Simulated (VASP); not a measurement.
**HgW: single point with LDA**

HgW:

```
Hg W
1.0
     1.43980    2.49380    0.00000
    -1.43980    2.49380    0.00000
     0.00000    0.00000    4.76769
Hg W
1 1
Direct
  0.00000 0.00000 0.00000
  0.33333 0.33333 0.50000
```

```json
{"Program": "VASP 6.6.1", "Task": "single point", "Functional": "LDA", "Potentials or basis": "VASP PAW LDA potentials, release 64 (Hg, W_sv)", "Cutoff": "520 eV", "k mesh": "11 × 11 × 10", "Occupations": "gaussian, width 0.0628 eV", "Spin": "no spin polarisation"}
```

| Item | Value |
| --- | --- |
| Pressure | 2.2 GPa |
| Band gap on the k mesh | zero (bands 13 and 14 overlap by 0.56 eV) |

Stress tensor (GPa, compression positive):
```
2.13 0.00 0.00
0.00 2.13 0.00
0.00 0.00 2.49
```

Levels at points of the mesh, in eV from the Fermi level:
| k point | band 11 | band 12 | band 13 | band 14 | band 15 | band 16 |
| --- | --- | --- | --- | --- | --- | --- |
| (0.00, 0.00, 0.00) | -4.03 | -1.69 | -0.28 | -0.28 | 2.30 | 2.30 |
| (0.00, 0.00, 0.50) | -6.96 | -2.54 | -0.10 | -0.10 | 2.26 | 2.26 |

Wall time 74 s on 1 thread of Intel(R) Xeon(R) Platinum 8259CL CPU @ 2.50GHz (Skylake/Cascade Lake), with other jobs on the host, peak memory 0.19 GiB.

Caveat: spin-orbit coupling is left out, which moves the levels of the heavy elements.
